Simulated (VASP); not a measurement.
# GaN (P6_3mc) in VASP: settings compared

The runs below take GaN through vibrations by perturbation theory, elastic constants, with PBEsol, LDA.

Everything below comes from runs of VASP 6.6.1. Logs are shortened: lines on timing, memory, paths and dates and some standing lists are left out, and cuts for length are marked.

## (1) The cell of the first run

Symmetry: P6_3mc, No. 186, hexagonal system. Conventional cell: a = 3.180 Å, b = 3.180 Å, c = 5.166 Å, α = 90.00°, β = 90.00°, γ = 120.00°. Ga (site symmetry 3m) has 4 N at 1.94 to 1.95 Å within 2.6 Å. N (site symmetry 3m) has 4 Ga at 1.94 to 1.95 Å within 2.6 Å.

## (2) Vibrations by perturbation theory, PBEsol

INCAR

```
PREC = Accurate ; ENCUT = 520
EDIFF = 1E-8 ; ISMEAR = 0
SIGMA = 0.01 ; LREAL = F
LASPH = T ; NELM = 80
ALGO = Normal ; ISIF = 2
LWAVE = F ; LCHARG = F
GGA = PS ; NBANDS = 26
IBRION = 8 ; NSW = 1
LEPSILON = T
```

KPOINTS

```
Automatic mesh
0
Gamma
  8 8 5
```

POSCAR

```
GaN
1.0
    3.1800000000      0.0000000000      0.0000000000
   -1.5900000000      2.7539607840      0.0000000000
    0.0000000000      0.0000000000      5.1660000000
Ga N
2 2
Direct
    0.6666666667      0.3333333333      0.5000000000
    0.3333333333      0.6666666667      0.0000000000
    0.6666666667      0.3333333333      0.8750000000
    0.3333333333      0.6666666667      0.3750000000
```

Potentials or basis: VASP PAW PBE potentials, release 64 (Ga_d, N).

Run with:

```bash
$ cat potpaw_PBE.64/Ga_d/POTCAR potpaw_PBE.64/N/POTCAR > POTCAR
$ mpirun -np 1 vasp_std > vasp.out
```

OUTCAR:

```text
PREC = Accurate
   ENCUT = 520
   EDIFF = 1E-8
   ISMEAR = 0
   LREAL = F
   LASPH = T
   NELM = 80
   ISIF = 2
   GGA = PS
   IBRION = 8
   NSW = 1
   LEPSILON = T

 ion  position               nearest neighbor table
   1  0.667  0.333  0.500-   3 1.94   4 1.95   4 1.95   4 1.95
   2  0.333  0.667  0.000-   4 1.94   3 1.95   3 1.95   3 1.95
   3  0.667  0.333  0.875-   1 1.94   2 1.95   2 1.95   2 1.95
   4  0.333  0.667  0.375-   2 1.94   1 1.95   1 1.95   1 1.95

  LATTYP: Found a hexagonal cell.
 ALAT       =     3.1800000000
 C/A-ratio  =     1.6245283019

  Lattice vectors:

 A1 = (   3.1800000000,   0.0000000000,   0.0000000000)
 A2 = (  -1.5900000000,   2.7539607840,   0.0000000000)
 A3 = (   0.0000000000,   0.0000000000,   5.1660000000)

Analysis of symmetry for initial positions (statically):
=====================================================================
 Subroutine PRICEL returns:
 Original cell was already a primitive cell.

 Routine SETGRP: Setting up the symmetry group for a
 hexagonal supercell.

 Subroutine GETGRP returns: Found 12 space group operations
 (whereof  6 operations were pure point group operations)
 out of a pool of 24 trial point group operations.

The static configuration has the point symmetry C_3v.
 The point group associated with its full space group is C_6v.

Analysis of symmetry for dynamics (positions and initial velocities):
=====================================================================
 Subroutine PRICEL returns:
 Original cell was already a primitive cell.

 Routine SETGRP: Setting up the symmetry group for a
 hexagonal supercell.

 Subroutine GETGRP returns: Found 12 space group operations
 (whereof  6 operations were pure point group operations)
[... 970 lines left out ...]
 ---------------------------------------------------------------------------------
 ion    1
    1     2.60647     0.00000     0.00000
    2     0.00000     2.60647     0.00000
    3     0.00000     0.00000     2.73386
 ion    2
    1     2.60647     0.00000     0.00000
    2     0.00000     2.60647     0.00000
    3     0.00000     0.00000     2.73386
 ion    3
    1    -2.60647     0.00000     0.00000
    2     0.00000    -2.60647     0.00000
    3     0.00000    -0.00000    -2.73386
 ion    4
    1    -2.60647     0.00000     0.00000
    2     0.00000    -2.60647     0.00000
    3     0.00000     0.00000    -2.73386

 INTERNAL STRAIN TENSOR FOR ION    4 for displacements in x,y,z  (eV/Angst):
          X           Y           Z          XY          YZ          ZX
  --------------------------------------------------------------------------------
  x     0.00000     0.00000     0.00000    -9.15583     0.00000     5.20514
  y    -9.15583     9.15583     0.00000     0.00000     5.60299     0.00000
  z     5.23676     5.23676   -11.13095    -0.00000     0.00000     0.00000

 SECOND DERIVATIVES (NOT SYMMETRIZED)
 ------------------------------------
               1X          1Y          1Z          2X          2Y          2Z          3X          3Y          3Z          4X          4Y          4Z
  1X   -12.840854   -0.000000    0.000000    0.444667    0.000000   -0.000000    0.959454    0.000000   -0.000000   11.436733    0.000000   -0.000000
  1Y     0.000000  -12.840854    0.000000    0.000000    0.444667    0.000000    0.000000    0.959454    0.000000    0.000000   11.436733    0.000000
  1Z     0.000000   -0.000000  -20.691911    0.000000    0.000000    8.250938    0.000000   -0.000000    7.593843    0.000000    0.000000    4.847130
  2X     0.444667    0.000000    0.000000  -12.840854   -0.000000    0.000000   11.436733    0.000000    0.000000    0.959454   -0.000000    0.000000
  2Y     0.000000    0.444667    0.000000    0.000000  -12.840854   -0.000000    0.000000   11.436733    0.000000    0.000000    0.959454   -0.000000
  2Z     0.000000    0.000000    8.250938    0.000000    0.000000  -20.691911    0.000000    0.000000    4.847130    0.000000    0.000000    7.593843
  3X     0.960247    0.000000    0.000000   11.435896    0.000000   -0.000000  -13.062505    0.000000    0.000000    0.666363    0.000000    0.000000
  3Y     0.000000    0.960247    0.000000    0.000000   11.435896    0.000000    0.000000  -13.062505    0.000000   -0.000000    0.666363    0.000000
  3Z     0.000000    0.000000    7.599260    0.000000    0.000000    4.855351    0.000000    0.000000  -18.544883    0.000000    0.000000    6.090272
  4X    11.435896   -0.000000    0.000000    0.960247    0.000000    0.000000    0.666363    0.000000    0.000000  -13.062505    0.000000    0.000000
  4Y     0.000000   11.435896    0.000000    0.000000    0.960247   -0.000000    0.000000    0.666363   -0.000000    0.000000  -13.062505   -0.000000
  4Z     0.000000    0.000000    4.855351    0.000000   -0.000000    7.599260    0.000000   -0.000000    6.090272   -0.000000    0.000000  -18.544883

 Eigenvectors and eigenvalues of the dynamical matrix
 ----------------------------------------------------

   1 f  =   20.770809 THz   130.506845 2PiTHz  692.839626 cm-1    85.901127 meV
             X         Y         Z           dx          dy          dz
      1.590000  0.917987  2.583000    -0.000000   -0.000000    0.045921
     -0.000000  1.835974  0.000000    -0.000000   -0.000000   -0.045921
      1.590000  0.917987  4.520250    -0.000000   -0.000000   -0.705614
     -0.000000  1.835974  1.937250     0.000000    0.000000    0.705614
[... 71 lines left out ...]
  12 f/i=    0.003302 THz     0.020745 2PiTHz    0.110130 cm-1     0.013654 meV
             X         Y         Z           dx          dy          dz
      1.590000  0.917987  2.583000    -0.000000    0.000000    0.645339
     -0.000000  1.835974  0.000000    -0.000000    0.000000    0.645339
      1.590000  0.917987  4.520250    -0.000000    0.000000    0.289029
     -0.000000  1.835974  1.937250    -0.000000    0.000000    0.289029

--------------------------------------------------------------------------------------------------------

 MACROSCOPIC STATIC DIELECTRIC TENSOR IONIC CONTRIBUTION
 ------------------------------------------------------
           4.384041    -0.000000    -0.000000
          -0.000000     4.384041     0.000000
          -0.000000     0.000000     4.803033
 ------------------------------------------------------

 ELASTIC MODULI CONTR FROM IONIC RELAXATION (kBar)
 Direction    XX          YY          ZZ          XY          YZ          ZX
 --------------------------------------------------------------------------------
 XX        -590.0625    277.8815    331.6915     -0.0000     -0.0000      0.0000
 YY         277.8815   -590.0625    331.6915      0.0000      0.0000     -0.0000
 ZZ         331.6915    331.6915   -704.8429      0.0000      0.0000     -0.0000
 XY          -0.0000      0.0000      0.0000   -433.9720     -0.0000      0.0000
 YZ          -0.0000      0.0000      0.0000     -0.0000   -153.3140      0.0000
 ZX           0.0000     -0.0000     -0.0000      0.0000      0.0000   -161.2129
 --------------------------------------------------------------------------------

 PIEZOELECTRIC TENSOR IONIC CONTR  for field in x, y, z        (C/m^2)
          XX          YY          ZZ          XY          YZ          ZX
  --------------------------------------------------------------------------------
  x     0.00000    -0.00000    -0.00000     0.00000     0.00000    -0.79106
  y    -0.00000     0.00000     0.00000    -0.00000    -0.77144     0.00000
  z    -0.81474    -0.81474     1.73132    -0.00000    -0.00000     0.00000
```

OSZICAR:

```text
N       E                     dE             d eps       ncg     rms          rms(c)
DAV:   1     0.274880518032E+03    0.27488E+03   -0.17541E+04  1704   0.259E+03
DAV:   2     0.531341679500E+01   -0.26957E+03   -0.25364E+03  1680   0.489E+02
DAV:   3    -0.287908808229E+02   -0.34104E+02   -0.33644E+02  1858   0.141E+02
DAV:   4    -0.299054917461E+02   -0.11146E+01   -0.11104E+01  1806   0.277E+01
[... 225 lines left out ...]
RMM:  10    -0.247149025007E+00   -0.11255E-06    0.52667E-07  4134   0.280E-04    0.110E-05
RMM:  11    -0.247149066811E+00   -0.41804E-07    0.19441E-07  4244   0.134E-04    0.455E-06
RMM:  12    -0.247149081593E+00   -0.14782E-07    0.47113E-08  4166   0.921E-05    0.186E-06
RMM:  13    -0.247149084711E+00   -0.31174E-08    0.25243E-08  4287   0.761E-05    0.511E-07
 Linear response finished
```

stdout:

```text
POSCAR found type information on POSCAR GaN
 POSCAR found :  2 types and       4 ions
 scaLAPACK will be used
 -----------------------------------------------------------------------------
|                                                                             |
[... 106 lines left out ...]
 LRF_COMMUTATOR internal error: the vector H(1)-e(1) S(1) |phi(0)> is not orthog
 onal to |phi(0)> (1.411769227082048E-004,2.262079412673756E-015)
 LRF_COMMUTATOR internal error: the vector H(1)-e(1) S(1) |phi(0)> is not orthog
 onal to |phi(0)> (1.104824218247917E-004,-1.901256929670581E-015)
 LRF_COMMUTATOR internal error: the vector H(1)-e(1) S(1) |phi(0)> is not orthog
 onal to |phi(0)> (1.058895683395195E-004,-5.904595732124244E-015)
 LRF_COMMUTATOR internal error: the vector H(1)-e(1) S(1) |phi(0
```

It took 16 min on 1 thread of Intel Xeon Platinum 8259CL at 2.50GHz (Skylake/Cascade Lake), shared host; peak memory 0.5 GiB.

Results:

```
Electronic dielectric tensor (diagonal)                 : 5.89, 5.89, 5.99
Born charges (mean of the diagonal)                     : Ga +2.65; N -2.65 e
Highest phonon frequency at Γ, LO-TO splitting left out : 693 cm⁻¹
```

Phonon frequencies in cm⁻¹ (negative: imaginary):
| q point | frequencies |
| --- | --- |
| (0.000, 0.000, 0.000) | 0 0 0 135 135 334 538 538 539 548 548 693 |

Electronic dielectric tensor:
```
5.89 0.00 0.00
0.00 5.89 0.00
0.00 0.00 5.99
```

Born effective charge tensors (e):
atom 1, Ga
```
2.61 0.00 0.00
0.00 2.61 0.00
0.00 0.00 2.73
```
atom 2, Ga
```
2.61 0.00 0.00
0.00 2.61 0.00
0.00 0.00 2.73
```
atom 3, N
```
-2.61  0.00  0.00
 0.00 -2.61  0.00
 0.00  0.00 -2.73
```
atom 4, N
```
-2.61  0.00  0.00
 0.00 -2.61  0.00
 0.00  0.00 -2.73
```

Caveat: the PAW data sets were made with another functional, which shifts forces and pressure a little.

## (3) Vibrations by perturbation theory, PBEsol

INCAR

```
SYSTEM = GaN
PREC = Accurate
ENCUT = 520
EDIFF = 1E-8
ISMEAR = 0
SIGMA = 0.01
LREAL = .False.
LASPH = .True.
NELM = 80
ALGO = Normal
ISIF = 2
LWAVE = .False.
LCHARG = .False.
GGA = PS
NBANDS = 26
IBRION = 8
NSW = 1
LEPSILON = .True.
```

KPOINTS

```
Automatic mesh
0
Gamma
  8 8 5
  0 0 0
```

POSCAR is that of step 2.

Potentials or basis: VASP PAW PBE potentials, release 64 (Ga_d, N).

Run with:

```bash
$ cat potpaw_PBE.64/Ga_d/POTCAR potpaw_PBE.64/N/POTCAR > POTCAR
$ mpirun -np 1 vasp_std > vasp.out
```

OUTCAR:

```text
SYSTEM = GaN
   PREC = Accurate
   ENCUT = 520
   EDIFF = 1E-8
   ISMEAR = 0
   LREAL = .False.
   LASPH = .True.
   NELM = 80
   ISIF = 2
   GGA = PS
   IBRION = 8
   NSW = 1
   LEPSILON = .True.

 ion  position               nearest neighbor table
   1  0.667  0.333  0.500-   3 1.94   4 1.95   4 1.95   4 1.95
   2  0.333  0.667  0.000-   4 1.94   3 1.95   3 1.95   3 1.95
   3  0.667  0.333  0.875-   1 1.94   2 1.95   2 1.95   2 1.95
   4  0.333  0.667  0.375-   2 1.94   1 1.95   1 1.95   1 1.95

  LATTYP: Found a hexagonal cell.
 ALAT       =     3.1800000000
 C/A-ratio  =     1.6245283019

  Lattice vectors:

 A1 = (   3.1800000000,   0.0000000000,   0.0000000000)
 A2 = (  -1.5900000000,   2.7539607840,   0.0000000000)
 A3 = (   0.0000000000,   0.0000000000,   5.1660000000)
[... 1033 lines left out ...]
  4X    11.435929    0.000000    0.000000    0.960227   -0.000000    0.000000    0.666656    0.000000    0.000000  -13.062813    0.000000    0.000000
  4Y    -0.000000   11.435929    0.000000   -0.000000    0.960227    0.000000    0.000000    0.666656    0.000000    0.000000  -13.062813    0.000000
  4Z     0.000000    0.000000    4.855437    0.000000    0.000000    7.598731    0.000000    0.000000    6.089983    0.000000    0.000000  -18.544151

 Eigenvectors and eigenvalues of the dynamical matrix
 ----------------------------------------------------

   1 f  =   20.770379 THz   130.504141 2PiTHz  692.825275 cm-1    85.899348 meV
             X         Y         Z           dx          dy          dz
      1.590000  0.917987  2.583000    -0.000000   -0.000000    0.045922
     -0.000000  1.835974  0.000000    -0.000000   -0.000000   -0.045922
      1.590000  0.917987  4.520250    -0.000000   -0.000000   -0.705614
     -0.000000  1.835974  1.937250     0.000000    0.000000    0.705614
[... 71 lines left out ...]
  12 f/i=    0.003180 THz     0.019981 2PiTHz    0.106077 cm-1     0.013152 meV
             X         Y         Z           dx          dy          dz
      1.590000  0.917987  2.583000    -0.000000   -0.000000    0.645337
     -0.000000  1.835974  0.000000    -0.000000   -0.000000    0.645337
      1.590000  0.917987  4.520250    -0.000000   -0.000000    0.289034
     -0.000000  1.835974  1.937250    -0.000000   -0.000000    0.289034

--------------------------------------------------------------------------------------------------------

 MACROSCOPIC STATIC DIELECTRIC TENSOR IONIC CONTRIBUTION
 ------------------------------------------------------
           4.384069    -0.000000    -0.000000
          -0.000000     4.384069    -0.000000
          -0.000000    -0.000000     4.803119
 ------------------------------------------------------

 ELASTIC MODULI CONTR FROM IONIC RELAXATION (kBar)
 Direction    XX          YY          ZZ          XY          YZ          ZX
 --------------------------------------------------------------------------------
 XX        -590.0177    277.8280    331.6946      0.0000      0.0000      0.0000
 YY         277.8280   -590.0177    331.6946      0.0000     -0.0000     -0.0000
 ZZ         331.6946    331.6946   -704.8361     -0.0000     -0.0000     -0.0000
 XY           0.0000      0.0000     -0.0000   -433.9229      0.0000      0.0000
 YZ           0.0000     -0.0000     -0.0000      0.0000   -153.3083      0.0000
 ZX           0.0000     -0.0000     -0.0000     -0.0000      0.0000   -161.2057
 --------------------------------------------------------------------------------

 PIEZOELECTRIC TENSOR IONIC CONTR  for field in x, y, z        (C/m^2)
          XX          YY          ZZ          XY          YZ          ZX
  --------------------------------------------------------------------------------
  x     0.00000    -0.00000    -0.00000     0.00000     0.00000    -0.79105
  y     0.00000     0.00000    -0.00000     0.00000    -0.77143     0.00000
  z    -0.81476    -0.81476     1.73132     0.00000     0.00000     0.00000
```

OSZICAR:

```text
N       E                     dE             d eps       ncg     rms          rms(c)
DAV:   1     0.274880518031E+03    0.27488E+03   -0.17541E+04  1704   0.259E+03
DAV:   2     0.531341679486E+01   -0.26957E+03   -0.25364E+03  1680   0.489E+02
DAV:   3    -0.287908808229E+02   -0.34104E+02   -0.33644E+02  1858   0.141E+02
DAV:   4    -0.299054917461E+02   -0.11146E+01   -0.11104E+01  1806   0.277E+01
[... 233 lines left out ...]
RMM:  10    -0.247149053880E+00   -0.10518E-06    0.49698E-07  4143   0.356E-04    0.109E-05
RMM:  11    -0.247149100334E+00   -0.46454E-07    0.13916E-07  4265   0.210E-04    0.457E-06
RMM:  12    -0.247149117648E+00   -0.17315E-07   -0.63260E-09  4201   0.170E-04    0.188E-06
RMM:  13    -0.247149120195E+00   -0.25469E-08   -0.42615E-08  4283   0.154E-04    0.551E-07
 Linear response finished
```

stdout:

```text
POSCAR found type information on POSCAR GaN
 POSCAR found :  2 types and       4 ions
 scaLAPACK will be used
 -----------------------------------------------------------------------------
|                                                                             |
|                                                                             |
[... 105 lines left out ...]
 LRF_COMMUTATOR internal error: the vector H(1)-e(1) S(1) |phi(0)> is not orthog
 onal to |phi(0)> (1.411769355293517E-004,-2.119138198253268E-014)
 LRF_COMMUTATOR internal error: the vector H(1)-e(1) S(1) |phi(0)> is not orthog
 onal to |phi(0)> (1.104824250349448E-004,-3.524958103184872E-015)
 LRF_COMMUTATOR internal error: the vector H(1)-e(1) S(1) |phi(0)> is not orthog
 onal to |phi(0)> (1.058895603809855E-004,3.682871679345836E-014)
 LRF_COMMUTATOR internal error: the vector H(1)-e(1) S(1)
```

It took 24 min on 1 thread of AMD EPYC 7R43 (Zen 3), shared host; peak memory 0.46 GiB.

Results:

```
Electronic dielectric tensor (diagonal)                 : 5.89, 5.89, 5.99
Born charges (mean of the diagonal)                     : Ga +2.65; N -2.65 e
Highest phonon frequency at Γ, LO-TO splitting left out : 693 cm⁻¹
```

Phonon frequencies in cm⁻¹ (negative: imaginary):
| q point | frequencies |
| --- | --- |
| (0.000, 0.000, 0.000) | 0 0 0 135 135 334 538 538 539 548 548 693 |

Electronic dielectric tensor:
```
5.89 0.00 0.00
0.00 5.89 0.00
0.00 0.00 5.99
```

Born effective charge tensors (e):
atom 1, Ga
```
2.61 0.00 0.00
0.00 2.61 0.00
0.00 0.00 2.73
```
atom 2, Ga
```
2.61 0.00 0.00
0.00 2.61 0.00
0.00 0.00 2.73
```
atom 3, N
```
-2.61  0.00  0.00
 0.00 -2.61  0.00
 0.00  0.00 -2.73
```
atom 4, N
```
-2.61  0.00  0.00
 0.00 -2.61  0.00
 0.00  0.00 -2.73
```

Caveat: the PAW data sets were made with another functional, which shifts forces and pressure a little.

## (4) Elastic constants, LDA

INCAR

```
ALGO = Normal ; EDIFF = 1E-8
ENCUT = 600 ; IBRION = 6
ISIF = 3 ; ISMEAR = 0
LASPH = T ; LCHARG = F
LREAL = F ; LWAVE = F
NELM = 60 ; NFREE = 2
NSW = 1 ; POTIM = 0.015
PREC = Accurate ; SIGMA = 0.01
```

KPOINTS

```
k-points
0
Gamma
  8 8 5
```

POSCAR is that of step 3.

Potentials or basis: VASP PAW LDA potentials, release 64 (Ga_d, N).

Run with:

```bash
$ cat potpaw_LDA.64/Ga_d/POTCAR potpaw_LDA.64/N/POTCAR > POTCAR
$ mpirun -np 1 vasp_std > vasp.out
```

It took 11 min on 1 thread of Intel Xeon 6975P-C (Granite Rapids), shared host; peak memory 0.38 GiB.

The run converged. Its results:

| Quantity | Value |
| --- | --- |
| Voigt bulk modulus | 186 GPa |
| Highest phonon frequency at Γ, LO-TO splitting left out | 693 cm⁻¹ |

Phonon frequencies in cm⁻¹ (negative: imaginary):
```tsv
q point	frequencies
(0.000, 0.000, 0.000)	0 0 0 139 139 334 539 539 540 547 547 693
```

Elastic tensor in Voigt notation (GPa, in the Cartesian axes of the cell as first typed):
```
345 119  87   0   0   0
119 345  87   0   0   0
 87  87 396   0   0   0
  0   0   0  95   0   0
  0   0   0   0  95   0
  0   0   0   0   0 113
```

Clamped-ion elastic tensor (GPa):
```
400  93  57   0   0   0
 93 400  57   0   0   0
 57  57 461   0   0   0
  0   0   0 110   0   0
  0   0   0   0 110   0
  0   0   0   0   0 154
```

On the elastic constants: the pressures along x, y and z are −4.3, −4.3 and −2.1 GPa, from the first "in kB" line of OUTCAR. VASP's IBRION = 6 tables leave the pressure out of the nine constants of the upper-left block (C11, C12, …, C33). This is a convention, and it matters only for a stressed cell: the moduli and the test of stability need the slopes of stress against strain, which include it. So each of those nine had the mean of the pressures along its two axes added, and the others, such as C44, are unchanged. For a stress that isn't hydrostatic this is approximate, and the constants may still be off by about 2.2 GPa. That makes C11 345 GPa in place of 349, and the Voigt bulk modulus 186 GPa in place of 189.

Caveat: the cell is under stress, which shifts elastic constants.
